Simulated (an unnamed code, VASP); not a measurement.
Two plane-wave programs on W

The input INCAR:

```
  ALGO = Normal
  EDIFF = 1E-7
  ENCUT = 520
  ISIF = 2
  ISMEAR = -1
  LASPH = True
  LCHARG = False
  LREAL = False
  LWAVE = False
  NBANDS = 13
  NELM = 60
  PREC = Accurate
  SIGMA = 0.1
```

KPOINTS

```
k-points
0
Gamma
  9 9 9
```

POSCAR

```
W
1.0
   -1.5676867250      1.5676867250      1.5676867250
    1.5676867250     -1.5676867250      1.5676867250
    1.5676867250      1.5676867250     -1.5676867250
W
1
Direct
    0.0000000000      0.0000000000      0.0000000000
```

Input for the unnamed code:

```yaml
crystal:
  lattice:
    - [-1.567686725, 1.567686725, 1.567686725]
    - [1.567686725, -1.567686725, 1.567686725]
    - [1.567686725, 1.567686725, -1.567686725]
  atoms:
    - { symbol: W, position: [0.0, 0.0, 0.0] }
hamiltonian:
  xc: lda
  pseudopotentials:
    kind: paw
    paw:
      W: "pseudopotentials/W.paw"
basis:
  ecutwfc: 420
  fft_grid_basis: typed
kpoints:
  mp_grid: { grid: [9, 9, 9], shift: [0, 0, 0] }
magnetization:
  spin_polarized: false
scf:
  occupations: { method: fermi_dirac, width: 0.1 }
  lower_state_search: "off"
output:
  stress: true
```

Alike in both runs: task single point; functional LDA; k mesh 9 × 9 × 9; occupations fermi-dirac, width 0.1 eV; no spin polarisation.

|  | VASP | unnamed code |
| --- | --- | --- |
| version | VASP 6.6.1 | unnamed code |
| potentials or method | VASP PAW LDA potentials, release 64 (W_sv), cutoff 520 eV | plane waves (420 eV) with PAW, scalar-relativistic |
| valence electrons in the cell | 14 | 14 |

```csv
,VASP,unnamed code,unnamed code less VASP
pressure (GPa),1.5,-0.4,-1.95
```

LDA's correlation is that of Perdew and Zunger in VASP and of Perdew and Wang (1992) in the unnamed code.

Neither program's run includes spin-orbit coupling.

Time and hardware:

- unnamed code: 0.34 s of wall time on 2 threads of an Arm Neoverse V2, started by `dft run input.yaml --threads 2 --pin off --max-ram 5120MiB --backend cpu --events-out ev --progress --plain --runs-dir out`.

Each run was timed once on a host shared with other jobs, which can slow it. A time includes anything else that the run computed. The unnamed code was a development build. These times show the scale of the cost.
